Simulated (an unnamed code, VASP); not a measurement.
## One calculation of H2CF2, two programs

The input INCAR:

```
PREC = Accurate
ENCUT = 1010
EDIFF = 1E-6
ISMEAR = 0
SIGMA = 0.1
LREAL = F
LASPH = T
NELM = 120
ALGO = Normal
ISIF = 2
LWAVE = F
LCHARG = F
LDIPOL = T
IDIPOL = 3
DIPOL = 0.5 0.5 0.640
GGA = PE
IVDW = 12
NBANDS = 18
GGA_COMPAT = F
NELMDL = -8
```

KPOINTS

```
Automatic mesh
0
Gamma
  3 3 1
```

File POSCAR:

```
H2CF2
1.0
    6.3878118675      0.0000000000      0.0000000000
    0.0000000000      6.3878118675      0.0000000000
    0.0000000000      0.0000000000     24.4071650885
F C H
2 1 2
Direct
    0.1157428588     -0.2450657386      0.6934356162
    0.2556274589     -0.2500777380      0.6100678593
    0.0657290589     -0.2469174731      0.6394706802
   -0.0155064910     -0.1017253041      0.6279524716
   -0.0183213403     -0.3915069424      0.6288339640
```

Input for the unnamed code:

```yaml
crystal:
  lattice:
    - [6.3878118675, 0.0, 0.0]
    - [0.0, 6.3878118675, 0.0]
    - [0.0, 0.0, 24.4071650885]
  atoms:
    - { symbol: F, position: [0.1157428588, -0.2450657386, 0.6934356162] }
    - { symbol: C, position: [0.0657290589, -0.2469174731, 0.6394706802] }
    - { symbol: F, position: [0.2556274589, -0.250077738, 0.6100678593] }
    - { symbol: H, position: [-0.015506491, -0.1017253041, 0.6279524716] }
    - { symbol: H, position: [-0.0183213403, -0.3915069424, 0.628833964] }
basis:
  ecutwfc: 420
kpoints:
  mp_grid: { grid: [3, 3, 1] }
hamiltonian:
  xc: pbe
  dispersion: d3bj
scf:
  occupations: { method: gaussian, width: 0.1 }
output:
  forces: true
  eigenvalues: true
  write_density: true
  volumetric_format: npy
efield:
  axis: 3
  dipole_correction: true
  ramp_width: 0.04
```

Alike in both runs: task single point; functional PBE; dispersion D3(BJ); k mesh 3 × 3 × 1; occupations gaussian, width 0.1 eV; no spin polarisation.

```csv
,VASP,unnamed code
version,VASP 6.6.1,unnamed code
potentials or method,"VASP PAW PBE potentials, release 64 (F_h, C_h, H_h)","scalar-relativistic, plane waves, PAW"
plane-wave cutoff (eV),1010,420
valence electrons in the cell,20,20
```

```tsv
	VASP	unnamed code	unnamed code less VASP
gap on the k mesh at the Fermi level (eV)	7.17	7.17	-0.004
least direct gap on the mesh (eV)	7.17	7.17	-0.004
rms of the force components (eV/Å)	0.358	0.369	+0.0113
```

Run times:

- unnamed code: 4.6 s of wall time on 4 threads of an Intel Xeon Platinum 8488C (Sapphire Rapids), started by `dft run input.yaml --threads 4 --pin off --max-ram 10240MiB --backend cpu --events-out ev --progress --plain --runs-dir out`.

Each run was timed once on a shared host, so it is rough. A time includes anything else that the run computed. The unnamed code was a development build.
